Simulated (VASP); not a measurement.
# YVC4N4 (P-43m) in VASP: notebook

YVC4N4 is run at these levels: revPBE, PBE; tasks: single point, relaxation of cell and atoms.

All numbers are computed with VASP 6.6.1; they aren't measurements. Logs are shortened: lines on timing, memory, paths and dates and some standing lists are left out, and cuts for length are marked.

### 1 The cell of the first run

It takes space group P-43m (No. 215, cubic). Conventional cell: a = 6.292 Å, b = 6.292 Å, c = 6.292 Å, α = 90.00°, β = 90.00°, γ = 90.00°. Y (site symmetry -43m) has 4 N at 2.26 Å within 3.0 Å. V (site symmetry -43m) has 4 C at 2.00 Å within 2.7 Å. Within 1.6 Å of C (site symmetry 3m) lie 1 N at 1.19 Å. N (site symmetry 3m) has 1 C at 1.19 Å within 1.6 Å.

### 2 Single point, revPBE

INCAR reads:

```
PREC = Accurate ; ENCUT = 600
EDIFF = 1E-6 ; ISMEAR = 0
SIGMA = 0.01 ; LREAL = F
LASPH = T ; NELM = 120
ALGO = Normal ; ISIF = 2
LWAVE = F ; LCHARG = T
GGA = RE ; LELF = T
LVHAR = T ; NBANDS = 41
GGA_COMPAT = F
```

KPOINTS reads:

```
Automatic mesh
0
Gamma
  6 6 6
```

POSCAR reads:

```
YVC4N4
1.0
    6.2915369780      0.0000000000      0.0000000000
    0.0000000000      6.2915369780      0.0000000000
    0.0000000000      0.0000000000      6.2915369780
Y V C N
1 1 4 4
Direct
    0.5000000000      0.5000000000      0.5000000000
    0.0000000000      0.0000000000      0.0000000000
    0.1835348649      0.1835348649      0.1835348649
    0.1835348649      0.8164651351      0.8164651351
    0.8164651351      0.1835348649      0.8164651351
    0.8164651351      0.8164651351      0.1835348649
    0.2930512795      0.2930512795      0.2930512795
    0.2930512795      0.7069487205      0.7069487205
    0.7069487205      0.2930512795      0.7069487205
    0.7069487205      0.7069487205      0.2930512795
```

Potentials or basis: VASP PAW PBE potentials, release 64 (Y_sv, V_sv, C, N).

On the command line:

```sh
cat potpaw_PBE.64/Y_sv/POTCAR potpaw_PBE.64/V_sv/POTCAR potpaw_PBE.64/C/POTCAR potpaw_PBE.64/N/POTCAR > POTCAR
mpirun -np 1 vasp_std > vasp.out
```

OUTCAR:

```text
PREC = Accurate
   ENCUT = 600
   EDIFF = 1E-6
   ISMEAR = 0
   LREAL = F
   LASPH = T
   NELM = 120
   ISIF = 2
   GGA = RE

 ion  position               nearest neighbor table
   1  0.500  0.500  0.500-   7 2.26   8 2.26   9 2.26  10 2.26
   2  0.000  0.000  0.000-   3 2.00   4 2.00   5 2.00   6 2.00
   3  0.184  0.184  0.184-   7 1.19   2 2.00
   4  0.184  0.816  0.816-   8 1.19   2 2.00
   5  0.816  0.184  0.816-   9 1.19   2 2.00
   6  0.816  0.816  0.184-  10 1.19   2 2.00
   7  0.293  0.293  0.293-   3 1.19   1 2.26
   8  0.293  0.707  0.707-   4 1.19   1 2.26
   9  0.707  0.293  0.707-   5 1.19   1 2.26
  10  0.707  0.707  0.293-   6 1.19   1 2.26

  LATTYP: Found a simple cubic cell.
 ALAT       =     6.2915369780

  Lattice vectors:

 A1 = (   6.2915369780,   0.0000000000,   0.0000000000)
 A2 = (   0.0000000000,   6.2915369780,   0.0000000000)
 A3 = (   0.0000000000,   0.0000000000,   6.2915369780)

Analysis of symmetry for initial positions (statically):
=====================================================================
 Subroutine PRICEL returns:
 Original cell was already a primitive cell.

 Routine SETGRP: Setting up the symmetry group for a
 simple cubic supercell.

 Subroutine GETGRP returns: Found 24 space group operations
 (whereof 24 operations were pure point group operations)
 out of a pool of 48 trial point group operations.

The static configuration has the point symmetry T_d .

Analysis of symmetry for dynamics (positions and initial velocities):
=====================================================================
 Subroutine PRICEL returns:
 Original cell was already a primitive cell.

 Routine SETGRP: Setting up the symmetry group for a
 simple cubic supercell.

 Subroutine GETGRP returns: Found 24 space group operations
 (whereof 24 operations were pure point group operations)
 out of a pool of 48 trial point group operations.

The dynamic configuration has the point symmetry T_d .

 Subroutine INISYM returns: Found 24 space group operations
 (whereof 24 operations are pure point group operations),
 and found     1 'primitive' translations

----------------------------------------------------------------------------------------

                                     Primitive cell

  volume of cell :     249.0407

  direct lattice vectors                    reciprocal lattice vectors
     6.291536978  0.000000000  0.000000000     0.158943674  0.000000000  0.000000000
     0.000000000  6.291536978  0.000000000     0.000000000  0.158943674  0.000000000
     0.000000000  0.000000000  6.291536978     0.000000000  0.000000000  0.158943674

  length of vectors
     6.291536978  6.291536978  6.291536978     0.158943674  0.158943674  0.158943674

  position of ions in fractional coordinates (direct lattice)
     0.500000000  0.500000000  0.500000000
     0.000000000  0.000000000  0.000000000
     0.183534865  0.183534865  0.183534865
     0.183534865  0.816465135  0.816465135
     0.816465135  0.183534865  0.816465135
     0.816465135  0.816465135  0.183534865
     0.293051279  0.293051279  0.293051279
     0.293051279  0.706948721  0.706948721
     0.706948721  0.293051279  0.706948721
     0.706948721  0.706948721  0.293051279

  ion indices of the primitive-cell ions
   primitive index   ion index
                 1           1
                 2           2
                 3           3
                 4           4
                 5           5
                 6           6
                 7           7
                 8           8
                 9           9
                10          10

----------------------------------------------------------------------------------------

 KPOINTS: Automatic mesh

Automatic generation of k-mesh.
 Grid dimensions read from file:
 generate k-points for:    6    6    6

 Generating k-lattice:

  Cartesian coordinates                     Fractional coordinates (reciprocal lattice)
     0.026490612  0.000000000  0.000000000     0.166666667  0.000000000  0.000000000
     0.000000000  0.026490612  0.000000000     0.000000000  0.166666667  0.000000000
     0.000000000  0.000000000  0.026490612     0.000000000  0.000000000  0.166666667

  Length of vectors
     0.026490612  0.026490612  0.026490612

  Shift w.r.t. Gamma in fractional coordinates (k-lattice)
     0.000000000  0.000000000  0.000000000

 Subroutine IBZKPT returns following result:
 ===========================================

 Found     20 irreducible k-points:

 Following reciprocal coordinates:
            Coordinates               Weight
  0.000000  0.000000  0.000000      1.000000
  0.166667  0.000000  0.000000      6.000000
  0.333333  0.000000  0.000000      6.000000
  0.500000  0.000000  0.000000      3.000000
  0.166667  0.166667  0.000000     12.000000
  0.333333  0.166667  0.000000     24.000000
[... 12 lines left out ...]
  0.500000  0.500000  0.333333      6.000000
  0.500000  0.500000  0.500000      1.000000
   k-points           NKPTS =     20   k-points in BZ     NKDIM =     20   number of bands    NBANDS=     41
   number of dos      NEDOS =    301   number of ions     NIONS =     10
   total plane-waves  NPLWV = 125000
   dimension x,y,z NGX =    50 NGY =   50 NGZ =   50
   dimension x,y,z NGXF=   100 NGYF=  100 NGZF=  100
   ions per type =               1   1   4   4
   NGX,Y,Z   is equivalent  to a cutoff of  13.21, 13.21, 13.21 a.u.
   NGXF,Y,Z  is equivalent  to a cutoff of  26.42, 26.42, 26.42 a.u.
 SYSTEM =  unknown system
   PREC   = accura    normal or accurate (medium, high low for compatibility)
   ISTART =      0    job   : 0-new  1-cont  2-samecut
   ICHARG =      2    charge: 1-file 2-atom 10-const
   ISPIN  =      1    spin polarized calculation?
   LNONCOLLINEAR =      F non collinear calculations
   LSORBIT =      F    spin-orbit coupling
   LASPH  =      T    aspherical Exc in radial PAW
   ENCUT  =  600.0 eV  44.10 Ry    6.64 a.u.  12.57 12.57 12.57*2*pi/ulx,y,z
   NELM   =    120;   NELMIN=  2; NELMDL= -5     # of ELM steps
   EDIFF  = 0.1E-05   stopping-criterion for ELM
   LREAL  =      F    real-space projection
   EDIFFG = 0.1E-04   stopping-criterion for IOM
   NSW    =      0    number of steps for IOM
   IBRION =     -1    ionic relax: 0-MD 1-quasi-New 2-CG
   NFREE  =      0    steps in history (QN), initial steepest desc. (CG)
   ISIF   =      2    stress and relaxation
   ISYM   =      2    0-nonsym 1-usesym 2-fastsym
   POTIM  = 0.5000    time-step for ionic-motion
   TEBEG  =    0.0;   TEEND  =   0.0 temperature during run
   PSTRESS=    0.0 pullay stress
   NELECT =      60.0000    total number of electrons
   NUPDOWN=      -1.0000    fix difference up-down
   EMIN   =  10.00;   EMAX   =-10.00  energy-range for DOS
   EFERMI =   0.00;   METHOD = LEGACY
   ISMEAR =     0;   SIGMA  =   0.01  broadening in eV -4-tet -1-fermi 0-gaus
   EFERMI_NEDOS =   21; number of points for ismear=-14 and -15
   IALGO  =     38    algorithm
   IMIX   =      4    mixing-type and parameters
     AMIX     =   0.40;   BMIX     =  1.00
     AMIX_MAG =   1.60;   BMIX_MAG =  1.00
  volume/ion in A,a.u.               =      24.90       168.06
  Fermi-wavevector in a.u.,A,eV,Ry     =   1.018674  1.925014 14.118717  1.037696
  Thomas-Fermi vector in A             =   2.152145
   LORBIT       =      0    0 simple, 1 ext, 2 COOP (PROOUT), +10 PAW based schemes
   GGA     = RE    functional components
   LHFCALC =     F    Hartree Fock is set to
   AEXX    =    0.0000 exact exchange contribution
   IVDW    =     0    specifies the selected vdW correction
   LEPSILON=     F    determine dielectric tensor
   LRPA    =     F    only Hartree local field effects (RPA)
 non-spin polarized calculation
 Gauss-broadening in eV      SIGMA  =   0.01
  energy-cutoff  :      600.00
  volume of cell :      249.04
 maximum number of plane-waves:      8346
   NGX = 25   NGY = 25   NGZ = 25

 number of electron      59.9999983 magnetization

 Free energy of the ion-electron system (eV)
  ---------------------------------------------------
  ext. energy  EPLUGINS =         0.00000000
  ---------------------------------------------------
  free energy    TOTEN  =       -82.83756517 eV

  energy without entropy =      -82.83756517  energy(sigma->0) =      -82.83756517

 E-fermi :   0.3678     XC(G=0):  -6.3026

 val. band max:        0.2152364254   @ k =   0.5000   0.0000   0.0000
 cond. band min:       0.5042303545   @ k =   0.5000   0.0000   0.0000
 fundamental gap:      0.2889939291
 Fermi energy:         0.3678127328

 k-point     1 :       0.0000    0.0000    0.0000
  band No.  band energies     occupation
      1     -63.7380      2.00000
      2     -43.3220      2.00000
      3     -37.5837      2.00000
      4     -37.5837      2.00000
      5     -37.5837      2.00000
      6     -23.4215      2.00000
[... 33 lines left out ...]
     40       4.0602      0.00000
     41       4.0602      0.00000

 k-point     2 :       0.1667    0.0000    0.0000
  band No.  band energies     occupation
      1     -63.7380      2.00000
      2     -43.3220      2.00000
      3     -37.5837      2.00000
      4     -37.5837      2.00000
      5     -37.5837      2.00000
      6     -23.4216      2.00000
[... 33 lines left out ...]
     40       4.1771      0.00000
     41       4.2357      0.00000

 k-point     3 :       0.3333    0.0000    0.0000
  band No.  band energies     occupation
      1     -63.7380      2.00000
      2     -43.3220      2.00000
      3     -37.5837      2.00000
      4     -37.5837      2.00000
      5     -37.5837      2.00000
      6     -23.4218      2.00000
[... 33 lines left out ...]
     40       4.3919      0.00000
     41       4.4162      0.00000

 k-point     4 :       0.5000    0.0000    0.0000
  band No.  band energies     occupation
      1     -63.7380      2.00000
      2     -43.3220      2.00000
      3     -37.5837      2.00000
      4     -37.5837      2.00000
      5     -37.5837      2.00000
      6     -23.4219      2.00000
[... 649 lines left out ...]
     40       4.2414      0.00000
     41       4.4033      0.00000

 k-point    19 :       0.5000    0.5000    0.3333
  band No.  band energies     occupation
      1     -63.7380      2.00000
      2     -43.3220      2.00000
      3     -37.5837      2.00000
      4     -37.5837      2.00000
      5     -37.5837      2.00000
      6     -23.4218      2.00000
[... 33 lines left out ...]
     40       4.1329      0.00000
     41       4.1730      0.00000

 k-point    20 :       0.5000    0.5000    0.5000
  band No.  band energies     occupation
      1     -63.7380      2.00000
      2     -43.3220      2.00000
      3     -37.5837      2.00000
      4     -37.5837      2.00000
      5     -37.5837      2.00000
      6     -23.4218      2.00000
[... 33 lines left out ...]
     40       3.9600      0.00000
     41       3.9600      0.00000

------------------------ aborting loop because EDIFF is reached ----------------------------------------

  FORCE on cell =-STRESS in cart. coord.  units (eV):
  Direction    XX          YY          ZZ          XY          YZ          ZX
  --------------------------------------------------------------------------------------
  -------------------------------------------------------------------------------------
  Total        0.3749281      0.3749281      0.3749281     -0.0000000     -0.0000000     -0.0000000
  in kB        2.4120611      2.4120611      2.4120611     -0.0000000     -0.0000000     -0.0000000
  external PRESSURE =       2.4120611 kB  Pullay stress =       0.0000000 kB

 VOLUME and BASIS-vectors are now :
 -----------------------------------------------------------------------------
  energy-cutoff  :      600.00
  volume of cell :      249.04
      direct lattice vectors                 reciprocal lattice vectors
     6.291536978  0.000000000  0.000000000     0.158943674  0.000000000  0.000000000
     0.000000000  6.291536978  0.000000000     0.000000000  0.158943674  0.000000000
     0.000000000  0.000000000  6.291536978     0.000000000  0.000000000  0.158943674

 POSITION                                       TOTAL-FORCE (eV/Angst)
 -----------------------------------------------------------------------------------
      3.14577      3.14577      3.14577        -0.000000     -0.000000     -0.000000
      0.00000      0.00000      0.00000        -0.000000     -0.000000      0.000000
      1.15472      1.15472      1.15472        -0.162900     -0.162900     -0.162900
      1.15472      5.13682      5.13682        -0.162900      0.162900      0.162900
      5.13682      1.15472      5.13682         0.162900     -0.162900      0.162900
      5.13682      5.13682      1.15472         0.162900      0.162900     -0.162900
      1.84374      1.84374      1.84374         0.173015      0.173015      0.173015
      1.84374      4.44779      4.44779         0.173015     -0.173015     -0.173015
      4.44779      1.84374      4.44779        -0.173015      0.173015     -0.173015
      4.44779      4.44779      1.84374        -0.173015     -0.173015      0.173015
 -----------------------------------------------------------------------------------
    total drift:                               -0.000000     -0.000000     -0.000000

  FREE ENERGIE OF THE ION-ELECTRON SYSTEM (eV)
  ---------------------------------------------------
  free  energy   TOTEN  =       -82.8375651707 eV

  energy  without entropy=      -82.8375651707  energy(sigma->0) =      -82.83756517
```

Wall time 5.4 min (1 thread of Intel Xeon (Emerald Rapids), shared host); peak memory 0.54 GiB.

Results:

* Free energy: -82.8376 eV
* Pressure: 0.2 GPa
* Largest force: 0.300 eV/Å
* Band gap on the k mesh: 0.29 eV

Forces on the atoms (eV/Å):
```
Y    0.000  0.000  0.000
V    0.000  0.000  0.000
C   -0.163 -0.163 -0.163
C   -0.163  0.163  0.163
C    0.163 -0.163  0.163
C    0.163  0.163 -0.163
N    0.173  0.173  0.173
N    0.173 -0.173 -0.173
N   -0.173  0.173 -0.173
N   -0.173 -0.173  0.173
```

Caveat: the PAW data sets were made with another functional, which shifts forces and pressure a little.

### 3 Relaxation of cell and atoms, PBE, collinear spin, ferromagnetic start

This run uses another cell than the first one, of 22.88 Å³/atom.

INCAR reads:

```
SYSTEM = YVC4N4
PREC = Accurate
ENCUT = 600
EDIFF = 1E-6
ISMEAR = 0
SIGMA = 0.1
LREAL = .FALSE.
LASPH = .TRUE.
NELM = 150
ALGO = Normal
ISIF = 3
LWAVE = .FALSE.
LCHARG = .FALSE.
ISPIN = 2
MAGMOM = 0 2 0 0 0 0 0 0 0 0
LORBIT = 11
LMAXMIX = 4
GGA = PE
IBRION = 2
NSW = 90
EDIFFG = -0.04
```

KPOINTS reads:

```
Automatic mesh
0
G
  4 4 4
  0 0 0
```

POSCAR reads:

```
YVC4N4
1.0
    6.1164487500      0.0000000000      0.0000000000
    0.0000000000      6.1164487500      0.0000000000
    0.0000000000      0.0000000000      6.1164487500
Y V C N
1 1 4 4
Direct
    0.5000000000      0.5000000000      0.5000000000
    0.0000000000      0.0000000000      0.0000000000
    0.1809514800      0.1809514800      0.1809514800
    0.1809514800      0.8190485200      0.8190485200
    0.8190485200      0.1809514800      0.8190485200
    0.8190485200      0.8190485200      0.1809514800
    0.2913913500      0.2913913500      0.2913913500
    0.2913913500      0.7086086500      0.7086086500
    0.7086086500      0.2913913500      0.7086086500
    0.7086086500      0.7086086500      0.2913913500
```

Potentials or basis: VASP PAW PBE potentials, release 64 (Y_sv, V_sv, C, N).

On the command line:

```sh
cat potpaw_PBE.64/Y_sv/POTCAR potpaw_PBE.64/V_sv/POTCAR potpaw_PBE.64/C/POTCAR potpaw_PBE.64/N/POTCAR > POTCAR
mpirun -np 1 vasp_std > vasp.out
```

Run time: 53 min. Hardware: 1 thread of Oxide Virtual Turin-like, shared host; peak memory 0.54 GiB.

The run converged. Its results:

```
Free energy                                           : -85.2752 eV
Relaxed volume                                        : 24.41 Å³/atom
Relaxed cell                                          : a = 6.250 Å, b = 6.250 Å, c = 6.250 Å, α = 90.00°, β = 90.00°, γ = 90.00°
Space group after relaxing (to 0.1 Å)                 : P-43m (No. 215)
Pressure after relaxing                               : 0.1 GPa
Largest force after relaxing                          : 0.022 eV/Å
Band gap on the k mesh                                : 0.23 eV
Net moment                                            : 0.00 μB per cell
Valence electrons inside the program's atomic spheres : Y 9.68; V 11.73; C 2.56; N 3.89
```

Forces on the atoms (eV/Å):
```
Y    0.000  0.000  0.000
V    0.000  0.000  0.000
C    0.013  0.013  0.013
C    0.013 -0.013 -0.013
C   -0.013  0.013 -0.013
C   -0.013 -0.013  0.013
N   -0.002 -0.002 -0.002
N   -0.002  0.002  0.002
N    0.002 -0.002  0.002
N    0.002  0.002 -0.002
```

Final structure:
```xyz
10
Lattice="6.2496 0.0000 0.0000 0.0000 6.2496 0.0000 0.0000 0.0000 6.2496" Properties=species:S:1:pos:R:3 pbc="T T T"
Y     3.1248    3.1248    3.1248
V     0.0000    0.0000    0.0000
C     1.1435    1.1435    1.1435
C     1.1435    5.1061    5.1061
C     5.1061    1.1435    5.1061
C     5.1061    5.1061    1.1435
N     1.8325    1.8325    1.8325
N     1.8325    4.4171    4.4171
N     4.4171    1.8325    4.4171
N     4.4171    4.4171    1.8325
```

Levels at points of the mesh, in eV from the valence-band top:
Spin up:
```
           k point  band 28  band 29  band 30  band 31  band 32  band 33
(0.00, 0.00, 0.00)    -4.56    -0.39    -0.39     0.39     0.39     0.39
(0.50, 0.00, 0.00)    -4.56    -0.21     0.00     0.23     0.61     0.61
(0.50, 0.50, 0.00)    -4.60    -0.19    -0.02     0.30     0.81     0.81
(0.50, 0.50, 0.50)    -4.46    -0.40    -0.40     0.73     0.73     0.73
```
Spin down:
```tsv
k point	band 26	band 27	band 28	band 29	band 30	band 31	band 32	band 33	band 34	band 35
(0.00, 0.00, 0.00)	-4.56	-4.56	-4.56	-0.39	-0.39	0.39	0.39	0.39	2.48	2.48
(0.50, 0.00, 0.00)	-4.67	-4.56	-4.56	-0.21	0.00	0.23	0.61	0.61	1.68	2.57
(0.50, 0.50, 0.00)	-4.67	-4.60	-4.60	-0.19	-0.02	0.30	0.81	0.81	1.64	2.49
(0.50, 0.50, 0.50)	-4.46	-4.46	-4.46	-0.40	-0.40	0.73	0.73	0.73	2.49	2.49
```

Caveat: the moments typed at the start vanished in this run. A k mesh can miss the band edges.
